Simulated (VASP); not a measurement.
ScRu3, 4 atoms in the cell. Symmetry: P4/mmm, No. 123, tetragonal system. The conventional cell has a = 3.860 Å, b = 3.860 Å, c = 3.938 Å, α = 90.00°, β = 90.00°, γ = 90.00°. Ru (site symmetry 4/mmm) has 4 Sc at 2.73 Å and 8 Ru at 2.76 Å within 3.6 Å. Within 3.6 Å of Ru (site symmetry mmm) lie 8 Ru at 2.73 to 2.76 Å and 4 Sc at 2.76 Å. Within 3.6 Å of Sc (site symmetry 4/mmm) lie 12 Ru at 2.73 to 2.76 Å. 

| Item | Value |
| --- | --- |
| Program | VASP 6.6.1 |
| Task | single point |
| Functional | PBE |
| Potentials or basis | VASP PAW PBE potentials, release 64 (Ru_pv, Sc_sv) |
| Cutoff | 520 eV |
| k mesh | 6 × 6 × 6 |
| Occupations | fermi-dirac, width 0.05 eV |
| Spin | no spin polarisation |
| Dipole correction | no |
| Further INCAR settings | ALGO = Fast; EDIFF = 1e-06; NBANDS = 34 |

Potentials or basis: VASP PAW PBE potentials, release 64 (Ru_pv, Sc_sv).

Run with:

```bash
$ cat potpaw_PBE.64/Ru_pv/POTCAR potpaw_PBE.64/Sc_sv/POTCAR > POTCAR
$ mpirun -np 1 vasp_std > vasp.out
```

Hardware: 1 thread of Intel(R) Xeon(R) Platinum 8375C CPU @ 2.90GHz (Ice Lake), with other jobs on the host.

**Question.** Estimate the wall time of this run.

**Answer.** Wall time 2.4 min on 1 thread of Intel(R) Xeon(R) Platinum 8375C CPU @ 2.90GHz (Ice Lake) (shared host), peak memory 0.2 GiB. Counts: scf iterations 18, k points 40.
